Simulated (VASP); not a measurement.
**YTe: single point with LDA**

The system is YTe.

```xyz
2
Lattice="0.0000 3.0400 3.0400 3.0400 0.0000 3.0400 3.0400 3.0400 0.0000" Properties=species:S:1:pos:R:3 pbc="T T T"
Y     3.0400    3.0400    3.0400
Te    0.0000    0.0000    0.0000
```

```yaml
Program: VASP 6.6.1
Task: single point
Functional: LDA
Potentials_or_basis: VASP PAW LDA potentials, release 64 (Y_sv, Te)
Cutoff: 500 eV
k_mesh: 9 × 9 × 9
Occupations: fermi-dirac, width 0.05 eV
Spin: no spin polarisation
```

- Pressure: -1.6 GPa
- Band gap on the k mesh: zero (an odd number of electrons rules out a gap without spin polarisation)

Levels at points of the mesh, in eV from the Fermi level:
```
           k point  band 6  band 7  band 8  band 9  band 10  band 11  band 12  band 13
(0.00, 0.00, 0.00)   -2.15   -2.15   -2.15   -0.28    -0.28    -0.28     0.34     0.34
```

It took 15 s on 1 thread of Intel Xeon 8481C (shared host), peak memory 0.18 GiB.

Caveat: spin-orbit coupling is left out, which moves the levels of the heavy elements; an odd number of electrons without spin polarisation forces a metal; a magnetic or distorted state may lie lower.
